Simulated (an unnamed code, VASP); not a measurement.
**One calculation of PtSe2, two programs**

```
Pt Se
1.0
     3.70279    0.00000    0.00000
    -1.85139    3.20671    0.00000
     0.00000    0.00000   30.06206
Pt Se
1 2
Cartesian
  0.0000 0.0000 9.0000
  0.0000 2.1378 10.3184
  1.8514 1.0689 7.6816
```

Alike in both runs: task single point; functional r2SCAN; k mesh 12 × 12 × 1; no spin polarisation.

|  | VASP | unnamed code |
| --- | --- | --- |
| version | VASP 6.6.1 | unnamed code |
| potentials or method | VASP PAW PBE potentials, release 64 (Pt, Se) | plane waves, PAW |
| plane-wave cutoff (eV) | 520 | 500 |
| occupations | gaussian, width 0.01 eV | fixed |
| valence electrons in the cell | 22 | 50 |

The unnamed code gave:

```
gap on the k mesh at the Fermi level (eV) : 1.61
rms of the force components (eV/Å)        : 0.000
```

Problem. What did VASP give for the same quantities?

Solution. gap on the k mesh at the Fermi level (eV): 1.60; rms of the force components (eV/Å): 0.004.

VASP's potentials were made for PBE, not for r2SCAN. Atom by atom the forces differ by 0.005 eV/Å (rms over components). VASP's potentials hold 22 valence electrons a cell and the unnamed code's 50, so a difference there can come from the potentials and not from the codes.

Spin-orbit coupling is off throughout.

Run times:

- unnamed code: 12 s of wall time on 2 threads of an AMD EPYC 7R13 (Zen 3), started by `dft run input.yaml --threads 2 --pin off --max-ram 20275MiB --backend cpu --events-out ev --progress --plain --runs-dir out`.

Each time is that of a single run on a shared host, so it is rough. A run may also have computed things that aren't shown. The unnamed code was a development build.
